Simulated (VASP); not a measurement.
# Ho2Sb2N (P-6m2) in VASP: relaxation of cell and atoms with PBE

Aim: the relaxation of cell and atoms of Ho2Sb2N with PBE.

All numbers are computed with VASP 6.6.1; they aren't measurements. Logs are shortened: lines on timing, memory, paths and dates and some standing lists are left out, and cuts for length are marked.

## Step 1: The cell of the first run

It takes space group P-6m2 (No. 187, hexagonal). Conventional cell: a = 4.342 Å, b = 4.342 Å, c = 8.490 Å, α = 90.00°, β = 90.00°, γ = 120.00°. Within 4.0 Å of Ho (site symmetry 3m) lie 6 Sb at 3.05 to 3.54 Å and 1 Ho at 3.49 Å and 3 N at 3.54 Å. Sb (site symmetry -6m2) has 6 Ho at 3.05 Å within 4.0 Å. Within 3.3 Å of Sb (site symmetry -6m2) lie 3 N at 2.51 Å. N (site symmetry -6m2) has 3 Sb at 2.51 Å within 3.3 Å.

The cell was generated, and may not be a known phase.

## Step 2: Relaxation of cell and atoms, PBE

File INCAR:

```
PREC = Accurate ; ENCUT = 600
EDIFF = 1E-7 ; ISMEAR = 0
SIGMA = 0.2 ; LREAL = F
LASPH = T ; NELM = 200
ALGO = Normal ; ISIF = 3
LWAVE = F ; LCHARG = F
GGA = PE ; IBRION = 2
NSW = 36 ; EDIFFG = -0.08
GGA_COMPAT = F ; NELMIN = 4
LMAXMIX = 6
```

File KPOINTS:

```
Automatic mesh
0
Gamma
  4 4 2
```

File POSCAR:

```
Ho2Sb2N
1.0
    4.3416048300      0.0000000000      0.0000000000
   -2.1708024100      3.7599400700      0.0000000000
    0.0000000000      0.0000000000      8.4898975500
Ho Sb N
2 2 1
Direct
    0.0000000000      0.0000000000      0.7055339800
    0.0000000000      0.0000000000      0.2944660200
    0.6666666700      0.3333333300      0.5000000000
    0.3333333300      0.6666666700      0.0000000000
    0.6666666700      0.3333333300      0.0000000000
```

Potentials or basis: VASP PAW PBE potentials, release 64 (Ho_3, Sb, N), 4f in core.

Launch:

```sh
cat potpaw_PBE.64/Ho_3/POTCAR potpaw_PBE.64/Sb/POTCAR potpaw_PBE.64/N/POTCAR > POTCAR
mpirun -np 1 vasp_std > vasp.out
```

OUTCAR:

```text
PREC = Accurate
   ENCUT = 600
   EDIFF = 1E-7
   ISMEAR = 0
   LREAL = F
   LASPH = T
   NELM = 200
   ISIF = 3
   GGA = PE
   IBRION = 2
   NSW = 36
   EDIFFG = -0.08
   NELMIN = 4

 ion  position               nearest neighbor table
   1  0.000  0.000  0.706-   3 3.05   3 3.05   3 3.05   2 3.49   4 3.54   4 3.54   4 3.54
   2  0.000  0.000  0.294-   3 3.05   3 3.05   3 3.05   1 3.49   4 3.54   4 3.54   4 3.54
   3  0.667  0.333  0.500-   1 3.05   2 3.05   1 3.05   2 3.05   1 3.05   2 3.05
   4  0.333  0.667  0.000-   5 2.51   5 2.51   5 2.51   1 3.54   2 3.54   2 3.54   1 3.54   2 3.54
                             1 3.54
   5  0.667  0.333  0.000-   4 2.51   4 2.51   4 2.51

  LATTYP: Found a hexagonal cell.
 ALAT       =     4.3416048300
 C/A-ratio  =     1.9554745037

  Lattice vectors:

 A1 = (   4.3416048300,   0.0000000000,   0.0000000000)
 A2 = (  -2.1708024100,   3.7599400700,   0.0000000000)
 A3 = (   0.0000000000,   0.0000000000,   8.4898975500)

Analysis of symmetry for initial positions (statically):
=====================================================================
 Subroutine PRICEL returns:
 Original cell was already a primitive cell.

 Routine SETGRP: Setting up the symmetry group for a
 hexagonal supercell.

 Subroutine GETGRP returns: Found 12 space group operations
 (whereof 12 operations were pure point group operations)
 out of a pool of 24 trial point group operations.

The static configuration has the point symmetry D_3h.

Analysis of symmetry for dynamics (positions and initial velocities):
=====================================================================
 Subroutine PRICEL returns:
 Original cell was already a primitive cell.

 Routine SETGRP: Setting up the symmetry group for a
 hexagonal supercell.

 Subroutine GETGRP returns: Found 12 space group operations
 (whereof 12 operations were pure point group operations)
 out of a pool of 24 trial point group operations.

The dynamic configuration has the point symmetry D_3h.

 Subroutine INISYM returns: Found 12 space group operations
 (whereof 12 operations are pure point group operations),
 and found     1 'primitive' translations

----------------------------------------------------------------------------------------

                                     Primitive cell

  volume of cell :     138.5906

  direct lattice vectors                    reciprocal lattice vectors
     4.341604830  0.000000000  0.000000000     0.230329576  0.132980843  0.000000000
    -2.170802410  3.759940070  0.000000000     0.000000000  0.265961686  0.000000000
     0.000000000  0.000000000  8.489897550     0.000000000  0.000000000  0.117787052

  length of vectors
     4.341604830  4.341604822  8.489897550     0.265961685  0.265961686  0.117787052

  position of ions in fractional coordinates (direct lattice)
     0.000000000  0.000000000  0.705533980
     0.000000000  0.000000000  0.294466020
     0.666666670  0.333333330  0.500000000
     0.333333330  0.666666670  0.000000000
     0.666666670  0.333333330  0.000000000

  ion indices of the primitive-cell ions
   primitive index   ion index
                 1           1
                 2           2
                 3           3
                 4           4
                 5           5

----------------------------------------------------------------------------------------

 KPOINTS: Automatic mesh

Automatic generation of k-mesh.
 Grid dimensions read from file:
 generate k-points for:    4    4    2

 Generating k-lattice:

  Cartesian coordinates                     Fractional coordinates (reciprocal lattice)
     0.057582394  0.033245211  0.000000000     0.250000000  0.000000000  0.000000000
     0.000000000  0.066490421  0.000000000     0.000000000  0.250000000  0.000000000
     0.000000000  0.000000000  0.058893526     0.000000000  0.000000000  0.500000000

  Length of vectors
     0.066490421  0.066490421  0.058893526

  Shift w.r.t. Gamma in fractional coordinates (k-lattice)
     0.000000000  0.000000000  0.000000000

 Subroutine IBZKPT returns following result:
 ===========================================

 Found      8 irreducible k-points:

 Following reciprocal coordinates:
            Coordinates               Weight
  0.000000  0.000000  0.000000      1.000000
  0.250000 -0.000000  0.000000      6.000000
  0.500000 -0.000000  0.000000      3.000000
  0.250000  0.250000  0.000000      6.000000
  0.000000  0.000000  0.500000      1.000000
  0.250000 -0.000000  0.500000      6.000000
  0.500000 -0.000000  0.500000      3.000000
  0.250000  0.250000  0.500000      6.000000
   k-points           NKPTS =      8   k-points in BZ     NKDIM =      8   number of bands    NBANDS=     20
   number of dos      NEDOS =    301   number of ions     NIONS =      5
   total plane-waves  NPLWV =  90720
   dimension x,y,z NGX =    36 NGY =   36 NGZ =   70
   dimension x,y,z NGXF=    72 NGYF=   72 NGZF=  140
   ions per type =               2   2   1
   NGX,Y,Z   is equivalent  to a cutoff of  13.78, 13.78, 13.71 a.u.
   NGXF,Y,Z  is equivalent  to a cutoff of  27.57, 27.57, 27.41 a.u.
 SYSTEM =  unknown system
   PREC   = accura    normal or accurate (medium, high low for compatibility)
   ISTART =      0    job   : 0-new  1-cont  2-samecut
   ICHARG =      2    charge: 1-file 2-atom 10-const
   ISPIN  =      1    spin polarized calculation?
   LNONCOLLINEAR =      F non collinear calculations
   LSORBIT =      F    spin-orbit coupling
   LASPH  =      T    aspherical Exc in radial PAW
   ENCUT  =  600.0 eV  44.10 Ry    6.64 a.u.   8.67  8.67 16.96*2*pi/ulx,y,z
   NELM   =    200;   NELMIN=  4; NELMDL= -5     # of ELM steps
   EDIFF  = 0.1E-06   stopping-criterion for ELM
   LREAL  =      F    real-space projection
   EDIFFG = -.8E-01   stopping-criterion for IOM
   NSW    =     36    number of steps for IOM
   IBRION =      2    ionic relax: 0-MD 1-quasi-New 2-CG
   NFREE  =      1    steps in history (QN), initial steepest desc. (CG)
   ISIF   =      3    stress and relaxation
   ISYM   =      2    0-nonsym 1-usesym 2-fastsym
   POTIM  = 0.5000    time-step for ionic-motion
   TEBEG  =    0.0;   TEEND  =   0.0 temperature during run
   PSTRESS=    0.0 pullay stress
   NELECT =      33.0000    total number of electrons
   NUPDOWN=      -1.0000    fix difference up-down
   EMIN   =  10.00;   EMAX   =-10.00  energy-range for DOS
   EFERMI =   0.00;   METHOD = LEGACY
   ISMEAR =     0;   SIGMA  =   0.20  broadening in eV -4-tet -1-fermi 0-gaus
   EFERMI_NEDOS =   21; number of points for ismear=-14 and -15
   IALGO  =     38    algorithm
   IMIX   =      4    mixing-type and parameters
     AMIX     =   0.40;   BMIX     =  1.00
     AMIX_MAG =   1.60;   BMIX_MAG =  1.00
  volume/ion in A,a.u.               =      27.72       187.05
  Fermi-wavevector in a.u.,A,eV,Ry     =   1.014694  1.917493 14.008601  1.029603
  Thomas-Fermi vector in A             =   2.147936
   LORBIT       =      0    0 simple, 1 ext, 2 COOP (PROOUT), +10 PAW based schemes
   GGA     = PE    functional components
   LHFCALC =     F    Hartree Fock is set to
   AEXX    =    0.0000 exact exchange contribution
   IVDW    =     0    specifies the selected vdW correction
   LEPSILON=     F    determine dielectric tensor
   LRPA    =     F    only Hartree local field effects (RPA)
 conjugate gradient relaxation of ions
 non-spin polarized calculation
 Gauss-broadening in eV      SIGMA  =   0.20
  energy-cutoff  :      600.00
  volume of cell :      138.59
 maximum number of plane-waves:      4650
 NGX is ok and might be reduce to    36
   NGX = 17   NGY = 17   NGZ = 33

--------------------------------------- Ionic step        1  -------------------------------------------

 number of electron      32.9999999 magnetization

 Free energy of the ion-electron system (eV)
  ---------------------------------------------------
  ext. energy  EPLUGINS =         0.00000000
  ---------------------------------------------------
  free energy    TOTEN  =       -25.99462452 eV

  energy without entropy =      -25.93334209  energy(sigma->0) =      -25.96398331

 E-fermi :   4.7820     XC(G=0):  -9.5156

 val. band max:        4.6816581839   @ k =   0.0000   0.0000   0.5000
 cond. band min:       4.8914697713   @ k =   0.2500   0.2500   0.5000
 fundamental gap:      0.2098115873
 Fermi energy:         4.7819738509

 k-point     1 :       0.0000    0.0000    0.0000
  band No.  band energies     occupation
      1     -20.3161      2.00000
      2     -20.2443      2.00000
      3     -20.2443      2.00000
      4     -20.2226      2.00000
      5     -20.2226      2.00000
      6     -20.1166      2.00000
[... 12 lines left out ...]
     19       5.4644      0.00000
     20       5.8462      0.00000

 k-point     2 :       0.2500   -0.0000    0.0000
  band No.  band energies     occupation
      1     -20.3085      2.00000
      2     -20.2768      2.00000
      3     -20.2523      2.00000
      4     -20.2513      2.00000
      5     -20.2290      2.00000
      6     -20.1123      2.00000
[... 445 lines left out ...]
 POSITION                                       TOTAL-FORCE (eV/Angst)
 -----------------------------------------------------------------------------------
     -0.00000      0.00000      5.93188         0.000000      0.000000      0.044655
      0.00000      0.00000      2.01720         0.000000     -0.000000     -0.044655
      2.06691      1.19333      3.97454         0.000000     -0.000000      0.000000
     -0.00000      2.38667     -0.00000         0.000000     -0.000000      0.000000
      2.06691      1.19333      0.00000        -0.000000     -0.000000      0.000000
 -----------------------------------------------------------------------------------
    total drift:                               -0.000016      0.000009     -0.000000

  FREE ENERGIE OF THE ION-ELECTRON SYSTEM (eV)
  ---------------------------------------------------
  free  energy   TOTEN  =       -27.3042460656 eV

  energy  without entropy=      -27.2363986746  energy(sigma->0) =      -27.27032237

--------------------------------------- Ionic step        9  -------------------------------------------

 number of electron      32.9999999 magnetization

 Free energy of the ion-electron system (eV)
  ---------------------------------------------------
  ext. energy  EPLUGINS =         0.00000000
  ---------------------------------------------------
  free energy    TOTEN  =       -27.32754022 eV

  energy without entropy =      -27.26147523  energy(sigma->0) =      -27.29450773

 E-fermi :   5.7395     XC(G=0): -10.2982

 val. band max:        5.7250357986   @ k =   0.2500   0.2500   0.5000
 cond. band min:       5.7652243471   @ k =   0.2500   0.2500   0.0000
 fundamental gap:      0.0401885485
 Fermi energy:         5.7395112391

 k-point     1 :       0.0000    0.0000    0.0000
  band No.  band energies     occupation
      1     -18.5519      2.00000
      2     -18.4394      2.00000
      3     -18.4394      2.00000
      4     -18.4239      2.00000
      5     -18.4239      2.00000
      6     -18.3820      2.00000
[... 12 lines left out ...]
     19       6.7043      0.00000
     20       7.1980      0.00000

 k-point     2 :       0.2500   -0.0000    0.0000
  band No.  band energies     occupation
      1     -18.5326      2.00000
      2     -18.4995      2.00000
      3     -18.4757      2.00000
      4     -18.4533      2.00000
      5     -18.4352      2.00000
      6     -18.3727      2.00000
[... 163 lines left out ...]
 VOLUME and BASIS-vectors are now :
 -----------------------------------------------------------------------------
  energy-cutoff  :      600.00
  volume of cell :      116.50
      direct lattice vectors                 reciprocal lattice vectors
     4.157233493 -0.000000000  0.000000000     0.240544584  0.138878480  0.000000000
    -2.078616742  3.600269810 -0.000000000     0.000000000  0.277756961  0.000000000
    -0.000000000 -0.000000000  7.783632547    -0.000000000 -0.000000000  0.128474718

 POSITION                                       TOTAL-FORCE (eV/Angst)
 -----------------------------------------------------------------------------------
     -0.00000      0.00000      5.81424        -0.000000      0.000000      0.032777
      0.00000      0.00000      1.96939        -0.000000      0.000000     -0.032777
      2.07862      1.20009      3.89182        -0.000000     -0.000000     -0.000000
     -0.00000      2.40018      7.78363         0.000000      0.000000     -0.000000
      2.07862      1.20009      7.78363        -0.000000      0.000000      0.000000
 -----------------------------------------------------------------------------------
    total drift:                               -0.000016      0.000009      0.000000

  FREE ENERGIE OF THE ION-ELECTRON SYSTEM (eV)
  ---------------------------------------------------
  free  energy   TOTEN  =       -27.3275402218 eV

  energy  without entropy=      -27.2614752285  energy(sigma->0) =      -27.29450773

 reached required accuracy - stopping structural energy minimisation
```

It took 3.5 min on 1 thread of Intel Xeon 6975P-C (Granite Rapids), shared host; peak memory 0.31 GiB.

Results:

```
Free energy                           : -27.3275 eV
Relaxed volume                        : 23.30 Å³/atom
Relaxed cell                          : a = 4.157 Å, b = 4.157 Å, c = 7.784 Å, α = 90.00°, β = 90.00°, γ = 120.00°
Space group after relaxing (to 0.1 Å) : P-6m2 (No. 187)
Energy gained by relaxing             : 266.6 meV/atom
Ionic steps                           : 9
Pressure after relaxing               : -0.2 GPa
Largest force after relaxing          : 0.033 eV/Å
Band gap on the k mesh                : zero (an odd number of electrons rules out a gap without spin polarisation)
```

Forces in eV/Å, atoms in the order of the input:
```
Ho   0.000  0.000  0.033
Ho   0.000  0.000 -0.033
Sb   0.000  0.000  0.000
Sb   0.000  0.000  0.000
N    0.000  0.000  0.000
```

Stress tensor (GPa, compression positive):
```
-0.13  0.00  0.00
 0.00 -0.13  0.00
 0.00  0.00 -0.31
```

Step by step:
```tsv
step	energy change (eV)	largest force (eV/Å)	pressure (GPa)	volume (Å³)
1	0.0000	1.6276	-7.04	138.59
2	-0.7033	2.2722	3.12	115.55
3	-0.7044	2.2574	2.74	116.10
4	-1.1325	1.0364	2.56	113.52
5	-1.2169	0.0299	3.41	111.43
6	-1.2214	0.1911	3.16	111.83
7	-1.2985	0.0039	-2.25	119.83
8	-1.3096	0.0447	-0.95	117.64
9	-1.3329	0.0328	-0.19	116.50
```

Final structure:
```
CELL_PARAMETERS angstrom
4.15723 0.00000 0.00000
-2.07862 3.60027 0.00000
0.00000 0.00000 7.78363
ATOMIC_POSITIONS crystal
Ho 0.00000 0.00000 0.74698
Ho 0.00000 0.00000 0.25302
Sb 0.66667 0.33333 0.50000
Sb 0.33333 0.66667 0.00000
N 0.66667 0.33333 0.00000
```

Levels at points of the mesh, in eV from the Fermi level:
| k point | band 14 | band 15 | band 16 | band 17 | band 18 | band 19 |
| --- | --- | --- | --- | --- | --- | --- |
| (0.00, 0.00, 0.00) | -0.93 | -0.93 | -0.41 | 0.86 | 0.96 | 0.96 |
| (0.50, 0.00, 0.00) | -2.69 | -0.95 | -0.89 | 0.52 | 1.57 | 2.42 |
| (0.00, 0.00, 0.50) | -0.50 | -0.50 | -0.22 | -0.22 | 0.25 | 1.76 |
| (0.50, 0.00, 0.50) | -1.99 | -1.80 | -0.94 | 0.49 | 1.63 | 1.77 |

Caveat: the k points lie up to 0.44 Å⁻¹ apart in the final cell, too coarse for converged energies and pressures of a metal; the volume moved by over 15 % at a fixed basis, so the end points are rough; spin-orbit coupling is left out, which moves the levels of the heavy elements; the 4f electrons are frozen in the core, so they carry no moment and show no levels; an odd number of electrons without spin polarisation forces a metal; a magnetic or distorted state may lie lower; the run has no spin polarisation; the relaxation stopped at a loose force limit of 0.08 eV/Å, so its end isn't a converged minimum. Spin polarisation is off, so any magnetic state and its effect on volume and gap are missing.

The gap in the log of VASP goes by the Fermi energy; the results here count the filled bands.